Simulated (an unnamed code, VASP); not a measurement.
MgSe in VASP and in the unnamed code

```
Mg Se
1.0
     0.00000    2.57894    2.84011
     2.57894    0.00000    2.84011
     2.57894    2.57894    0.00000
Mg Se
1 1
Direct
  0.00000 0.00000 0.00000
  0.50000 0.50000 0.50000
```

Change from the starting cell: epitaxial_xy strain -5.8%.

Alike in both runs: task single point; functional PBE; k mesh 8 × 8 × 8; occupations fermi-dirac, width 0.02 eV; no spin polarisation.

|  | VASP | unnamed code |
| --- | --- | --- |
| version | VASP 6.6.1 | unnamed code |
| potentials or method | VASP PAW PBE potentials, release 64 (Mg, Se) | plane waves, PAW |
| plane-wave cutoff (eV) | 600 | 420 |
| valence electrons in the cell | 8 | 26 |

```tsv
	VASP	unnamed code	unnamed code less VASP
gap on the k mesh at the Fermi level (eV)	1.59	1.62	+0.023
pressure (GPa)	8.9	9.0	+0.10
traceless stress, the component that is largest in VASP (GPa)	-7.89	-7.87	+0.018
```

VASP's potentials hold 8 valence electrons a cell and the unnamed code's 26, so a difference there can come from the potentials and not from the codes.

Cost of the runs:

|  | VASP | unnamed code |
| --- | --- | --- |
| wall time | not given | 0.77 s |
| run on | 1 core | 4 threads |
| processor | Intel Xeon 8259CL | Arm Neoverse V2 |
| launch command | `mpirun -np 1 vasp_std > vasp.out` | `dft run input.yaml --threads 4 --pin off --max-ram 4608MiB --backend cpu --events-out ev --progress --plain --runs-dir out` |

Each run was timed once on a host shared with other jobs, which can slow it. A time includes anything else that the run computed. The unnamed code was a development build. These times show the scale of the cost.
